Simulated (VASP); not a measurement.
A run of VASP 6.6.1 is set up as follows.

INCAR

```
SYSTEM = Mg
PREC = Accurate
ENCUT = 600
EDIFF = 1E-6
ISMEAR = 0
SIGMA = 0.1
LREAL = .FALSE.
LASPH = .TRUE.
NELM = 120
ALGO = Normal
ISIF = 2
LWAVE = .FALSE.
LCHARG = .TRUE.
GGA = PE
LELF = .TRUE.
LVHAR = .TRUE.
NBANDS = 7
GGA_COMPAT = .FALSE.
```

KPOINTS

```
regular mesh
0
G
  12 12 12
  0 0 0
```

Contents of POSCAR:

```
Mg
1.0
    3.0937522625      0.0000000000      0.0000000000
   -1.5468761312      2.6792680523      0.0000000000
    0.0000000000      0.0000000000      3.0928178866
Mg
1
Direct
    0.0000000000      0.0000000000      0.5000000000
```

Potentials or basis: VASP PAW PBE potentials, release 64 (Mg).

Command:

```sh
$ cat potpaw_PBE.64/Mg/POTCAR > POTCAR
$ mpirun -np 1 vasp_std > vasp.out
```

**Question.** What does it give for the pressure?

**Answer.** -0.1 GPa.

**Question.** What does it give for the band gap on the k mesh?

**Answer.** Zero (bands 1 and 2 overlap by 5.20 eV).

Caveat: the cell differs from its parent crystal (atoms taken out, then relaxed in part).

Time and hardware: the PBE single point behind this needed 25 s of wall time on one MPI rank of Intel Xeon 8259CL. The host was shared, so the time is rough.
